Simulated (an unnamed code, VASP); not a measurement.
TeRu: VASP beside the unnamed code

```
CELL_PARAMETERS angstrom
0.04388 2.92544 2.92544
2.96932 0.00000 2.96932
2.92544 2.92544 0.04388
ATOMIC_POSITIONS crystal
Ru 0.00000 0.00000 0.00000
Te 0.25000 0.25000 0.25000
```

Change from the starting cell: strain e5 = +0.03, atoms carried along.

Alike in both runs: task single point; functional r2SCAN; k mesh 10 × 10 × 10; occupations gaussian, width 0.05 eV; no spin polarisation.

|  | VASP | unnamed code |
| --- | --- | --- |
| version | VASP 6.6.1 | unnamed code |
| potentials or method | VASP PAW PBE potentials, release 64 (Ru_pv, Te), cutoff 520 eV | scalar-relativistic, plane waves, PAW |
| valence electrons in the cell | 20 | 32 |

|  | VASP | unnamed code | unnamed code less VASP |
| --- | --- | --- | --- |
| gap on the k mesh at the Fermi level (eV) | none | none | - |
| pressure (GPa) | 0.0 | 0.2 | +0.16 |
| traceless stress, the component that is largest in VASP (GPa) | -1.57 | -1.60 | -0.030 |
| rms of the force components (eV/Å) | 0.246 | 0.251 | +0.0042 |

VASP's potentials were made for PBE, not for r2SCAN. Atom by atom the forces differ by 0.004 eV/Å (rms over components). A gap of «none» marks a metal or a gap that the smearing closes. With one functional, cell and mesh, what is left measures potentials, basis and numerics. VASP's potentials hold 20 valence electrons a cell and the unnamed code's 32, so a difference there can come from the potentials and not from the codes.

Spin-orbit coupling is off throughout.

Cost of the runs:

- unnamed code: 16 s of wall time on 2 threads of an Arm Neoverse V2, started by `dft run input.yaml --threads 2 --pin off --max-ram 2662MiB --backend cpu --events-out ev --progress --plain --runs-dir out`.

Each run was timed once on a host shared with other jobs, which can slow it. A run may also have computed things that aren't shown. The unnamed code was a development build. These times show the scale of the cost.
